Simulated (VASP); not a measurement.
# ScIr (Pm-3m) in VASP: single point with LDA

Aim: the single point of ScIr with LDA.

Everything below comes from runs of VASP 6.6.1. Logs are shortened: lines on timing, memory, paths and dates and some standing lists are left out, and cuts for length are marked.

**1. The cell of the first run**

Symmetry: Pm-3m, No. 221, cubic system. Conventional cell: a = 3.151 Å, b = 3.151 Å, c = 3.151 Å, α = 90.00°, β = 90.00°, γ = 90.00°. Within 3.6 Å of Sc (site symmetry m-3m) lie 8 Ir at 2.73 Å and 6 Sc at 3.15 Å. Ir (site symmetry m-3m) has 8 Sc at 2.73 Å and 6 Ir at 3.15 Å within 3.6 Å.

**2. Single point, LDA**

Contents of INCAR:

```
PREC = Accurate
ENCUT = 560
EDIFF = 1E-6
ISMEAR = -1
SIGMA = 0.1
LREAL = False
LASPH = True
NELM = 120
ALGO = Normal
ISIF = 2
LWAVE = False
LCHARG = False
NBANDS = 21
GGA_COMPAT = False
```

Contents of KPOINTS:

```
regular mesh
0
Gamma
  9 9 9
```

Contents of POSCAR:

```
ScIr
1.0
    3.1512918436      0.0000000000      0.0000000000
    0.0000000000      3.1512918436      0.0000000000
    0.0000000000      0.0000000000      3.1512918436
Sc Ir
1 1
Direct
    0.5000000000      0.5000000000      0.5000000000
    0.0000000000      0.0000000000      0.0000000000
```

Potentials or basis: VASP PAW LDA potentials, release 64 (Sc_sv, Ir_sv_GW).

Launch:

```sh
> cat potpaw_LDA.64/Sc_sv/POTCAR potpaw_LDA.64/Ir_sv_GW/POTCAR > POTCAR
> mpirun -np 1 vasp_std > vasp.out
```

OUTCAR:

```text
PREC = Accurate
   ENCUT = 560
   EDIFF = 1E-6
   ISMEAR = -1
   LREAL = False
   LASPH = True
   NELM = 120
   ISIF = 2

 ion  position               nearest neighbor table
   1  0.500  0.500  0.500-   2 2.73   2 2.73   2 2.73   2 2.73   2 2.73   2 2.73   2 2.73   2 2.73

   2  0.000  0.000  0.000-   1 2.73   1 2.73   1 2.73   1 2.73   1 2.73   1 2.73   1 2.73   1 2.73

  LATTYP: Found a simple cubic cell.
 ALAT       =     3.1512918436

  Lattice vectors:

 A1 = (   3.1512918436,   0.0000000000,   0.0000000000)
 A2 = (   0.0000000000,   3.1512918436,   0.0000000000)
 A3 = (   0.0000000000,   0.0000000000,   3.1512918436)

Analysis of symmetry for initial positions (statically):
=====================================================================
 Subroutine PRICEL returns:
 Original cell was already a primitive cell.

 Routine SETGRP: Setting up the symmetry group for a
 simple cubic supercell.

 Subroutine GETGRP returns: Found 48 space group operations
 (whereof 48 operations were pure point group operations)
 out of a pool of 48 trial point group operations.

The static configuration has the point symmetry O_h .

Analysis of symmetry for dynamics (positions and initial velocities):
=====================================================================
 Subroutine PRICEL returns:
 Original cell was already a primitive cell.

 Routine SETGRP: Setting up the symmetry group for a
 simple cubic supercell.

 Subroutine GETGRP returns: Found 48 space group operations
 (whereof 48 operations were pure point group operations)
 out of a pool of 48 trial point group operations.

The dynamic configuration has the point symmetry O_h .

 Subroutine INISYM returns: Found 48 space group operations
 (whereof 48 operations are pure point group operations),
 and found     1 'primitive' translations

----------------------------------------------------------------------------------------

                                     Primitive cell

  volume of cell :      31.2943

  direct lattice vectors                    reciprocal lattice vectors
     3.151291844  0.000000000  0.000000000     0.317330177  0.000000000  0.000000000
     0.000000000  3.151291844  0.000000000     0.000000000  0.317330177  0.000000000
     0.000000000  0.000000000  3.151291844     0.000000000  0.000000000  0.317330177

  length of vectors
     3.151291844  3.151291844  3.151291844     0.317330177  0.317330177  0.317330177

  position of ions in fractional coordinates (direct lattice)
     0.500000000  0.500000000  0.500000000
     0.000000000  0.000000000  0.000000000

  ion indices of the primitive-cell ions
   primitive index   ion index
[... 73 lines left out ...]
   NELM   =    120;   NELMIN=  2; NELMDL= -5     # of ELM steps
   EDIFF  = 0.1E-05   stopping-criterion for ELM
   LREAL  =      F    real-space projection
   EDIFFG = 0.1E-04   stopping-criterion for IOM
   NSW    =      0    number of steps for IOM
   IBRION =     -1    ionic relax: 0-MD 1-quasi-New 2-CG
   NFREE  =      0    steps in history (QN), initial steepest desc. (CG)
   ISIF   =      2    stress and relaxation
   ISYM   =      2    0-nonsym 1-usesym 2-fastsym
   POTIM  = 0.5000    time-step for ionic-motion
   TEBEG  =    0.0;   TEEND  =   0.0 temperature during run
   PSTRESS=    0.0 pullay stress
   NELECT =      28.0000    total number of electrons
   NUPDOWN=      -1.0000    fix difference up-down
   EMIN   =  10.00;   EMAX   =-10.00  energy-range for DOS
   EFERMI =   0.00;   METHOD = LEGACY
   ISMEAR =    -1;   SIGMA  =   0.10  broadening in eV -4-tet -1-fermi 0-gaus
   EFERMI_NEDOS =   21; number of points for ismear=-14 and -15
   IALGO  =     38    algorithm
   IMIX   =      4    mixing-type and parameters
     AMIX     =   0.40;   BMIX     =  1.00
     AMIX_MAG =   1.60;   BMIX_MAG =  1.00
  volume/ion in A,a.u.               =      15.65       105.59
  Fermi-wavevector in a.u.,A,eV,Ry     =   1.577510  2.981062 33.858627  2.488539
  Thomas-Fermi vector in A             =   2.678181
   LORBIT       =      0    0 simple, 1 ext, 2 COOP (PROOUT), +10 PAW based schemes
   GGA     = CA    functional components
   LHFCALC =     F    Hartree Fock is set to
   AEXX    =    0.0000 exact exchange contribution
   IVDW    =     0    specifies the selected vdW correction
   LEPSILON=     F    determine dielectric tensor
   LRPA    =     F    only Hartree local field effects (RPA)
 non-spin polarized calculation
  energy-cutoff  :      560.00
  volume of cell :       31.29
 maximum number of plane-waves:       956
   NGX = 13   NGY = 13   NGZ = 13

 number of electron      27.9999999 magnetization

 Free energy of the ion-electron system (eV)
  ---------------------------------------------------
  ext. energy  EPLUGINS =         0.00000000
  ---------------------------------------------------
  free energy    TOTEN  =       -19.74594424 eV

  energy without entropy =      -19.73835440  energy(sigma->0) =      -19.74214932

 E-fermi :   8.7422     XC(G=0): -13.1639

 val. band max:        8.6032270559   @ k =   0.4444   0.4444   0.0000
 cond. band min:       8.8569391984   @ k =   0.4444   0.0000   0.0000
 fundamental gap:      0.2537121425
 Fermi energy:         8.7421619654

 k-point     1 :       0.0000    0.0000    0.0000
  band No.  band energies     occupation
      1     -82.9961      2.00000
      2     -40.0513      2.00000
      3     -40.0513      2.00000
      4     -40.0513      2.00000
      5     -39.6845      2.00000
      6     -18.5510      2.00000
[... 565 lines left out ...]
     20      14.4666      0.00000
     21      18.0655      0.00000

 [... further k-points ...]

------------------------ aborting loop because EDIFF is reached ----------------------------------------

  FORCE on cell =-STRESS in cart. coord.  units (eV):
  Direction    XX          YY          ZZ          XY          YZ          ZX
  --------------------------------------------------------------------------------------
  -------------------------------------------------------------------------------------
  Total        0.4503667      0.4503667      0.4503667     -0.0000000      0.0000000     -0.0000000
  in kB       23.0574325     23.0574325     23.0574325     -0.0000000      0.0000000     -0.0000000
  external PRESSURE =      23.0574325 kB  Pullay stress =       0.0000000 kB

 VOLUME and BASIS-vectors are now :
 -----------------------------------------------------------------------------
  energy-cutoff  :      560.00
  volume of cell :       31.29
      direct lattice vectors                 reciprocal lattice vectors
     3.151291844  0.000000000  0.000000000     0.317330177  0.000000000  0.000000000
     0.000000000  3.151291844  0.000000000     0.000000000  0.317330177  0.000000000
     0.000000000  0.000000000  3.151291844     0.000000000  0.000000000  0.317330177

 POSITION                                       TOTAL-FORCE (eV/Angst)
 -----------------------------------------------------------------------------------
      1.57565      1.57565      1.57565         0.000000      0.000000      0.000000
      0.00000      0.00000      0.00000         0.000000      0.000000      0.000000
 -----------------------------------------------------------------------------------
    total drift:                                0.000000      0.000000     -0.000000

  FREE ENERGIE OF THE ION-ELECTRON SYSTEM (eV)
  ---------------------------------------------------
  free  energy   TOTEN  =       -19.7459442377 eV

  energy  without entropy=      -19.7383543999  energy(sigma->0) =      -19.74214932
```

OSZICAR:

```text
N       E                     dE             d eps       ncg     rms          rms(c)
DAV:   1     0.407575274002E+03    0.40758E+03   -0.16248E+04  1574   0.169E+03
DAV:   2     0.957090692886E+01   -0.39800E+03   -0.38695E+03  1578   0.551E+02
DAV:   3    -0.207751990956E+02   -0.30346E+02   -0.27722E+02  2300   0.156E+02
DAV:   4    -0.217392059339E+02   -0.96401E+00   -0.96007E+00  2030   0.274E+01
DAV:   5    -0.217479066804E+02   -0.87007E-02   -0.86987E-02  1850   0.239E+00    0.764E+01
DAV:   6    -0.203277078440E+02    0.14202E+01   -0.12375E+01  1905   0.192E+01    0.466E+01
DAV:   7    -0.208664358517E+02   -0.53873E+00   -0.12553E+01  1967   0.294E+01    0.168E+01
DAV:   8    -0.197916858833E+02    0.10747E+01   -0.77046E+00  1999   0.222E+01    0.498E+00
DAV:   9    -0.197460788003E+02    0.45607E-01   -0.35250E-01  2058   0.438E+00    0.105E+00
DAV:  10    -0.197461293804E+02   -0.50580E-04   -0.55043E-03  1712   0.559E-01    0.372E-01
DAV:  11    -0.197461038871E+02    0.25493E-04   -0.31484E-03  1944   0.652E-01    0.103E-01
DAV:  12    -0.197459503550E+02    0.15353E-03   -0.49412E-04  1948   0.223E-01    0.295E-02
DAV:  13    -0.197459475586E+02    0.27964E-05   -0.85955E-06  1965   0.297E-02    0.180E-02
DAV:  14    -0.197459443991E+02    0.31595E-05   -0.80968E-06  1992   0.366E-02    0.278E-02
DAV:  15    -0.197459442377E+02    0.16142E-06   -0.80694E-07   765   0.868E-03
   1 F= -.19745944E+02 E0= -.19742149E+02  d E =-.758984E-02
```

stdout:

```text
POSCAR found type information on POSCAR ScIr
 POSCAR found :  2 types and       2 ions
 scaLAPACK will be used
 LDA part: xc-table for (Slater(with rela. corr.)+CA(PZ))
 , standard interpolation
 POSCAR, INCAR and KPOINTS ok, starting setup
 FFT: planning ... GRIDC
 FFT: planning ... GRID_SOFT
 FFT: planning ... GRID
 WAVECAR not read
 entering main loop
```

Run time: 24 s. Hardware: 1 thread of Intel Xeon Platinum 8259CL at 2.50GHz (Skylake/Cascade Lake), shared host; peak memory 0.15 GiB.

What came out:

```
Free energy : -19.7459 eV
Pressure    : 2.3 GPa
```

Caveat: spin-orbit coupling is left out, which moves the levels of the heavy elements.
